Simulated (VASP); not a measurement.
CsPbCl3, 5 atoms in the cell. The structure is cubic, space group Pm-3m (No. 221). The conventional cell has a = 5.605 Å, b = 5.605 Å, c = 5.605 Å, α = 90.00°, β = 90.00°, γ = 90.00°. Cs (site symmetry m-3m) has 12 Cl at 3.96 Å and 8 Pb at 4.85 Å within 5.2 Å. Pb (site symmetry m-3m) has 6 Cl at 2.80 Å within 3.7 Å. Within 3.7 Å of Cl (site symmetry 4/mmm) lie 2 Pb at 2.80 Å. 

```yaml
Program: VASP 6.6.1
Task: relaxation of cell and atoms
Functional: PBE
Potentials_or_basis: VASP PAW PBE potentials, release 64 (Cs_sv, Pb_d, Cl)
Cutoff: 600 eV
k_mesh: 4 × 4 × 4
Occupations: gaussian, width 0.01 eV
Spin: no spin polarisation
Target_pressure: 2 GPa
Dipole_correction: no
Further_INCAR_settings: ALGO = Normal; EDIFF = 1e-07; IBRION = 2; EDIFFG = -0.01; NSW = 80; ISIF = 3
```

Potentials or basis: VASP PAW PBE potentials, release 64 (Cs_sv, Pb_d, Cl).

Command:

```console
$ cat potpaw_PBE.64/Cs_sv/POTCAR potpaw_PBE.64/Pb_d/POTCAR potpaw_PBE.64/Cl/POTCAR > POTCAR
$ mpirun -np 1 vasp_std > vasp.out
```

Hardware: 1 thread of Intel(R) Xeon(R) Platinum 8488C (Sapphire Rapids) (shared host).

Q: Estimate the wall time of this run.

A: Run time: 100 s on 1 thread of Intel(R) Xeon(R) Platinum 8488C (Sapphire Rapids) (shared host), peak memory 0.37 GiB. Counts: scf iterations 24, k points 10, ion steps 2.
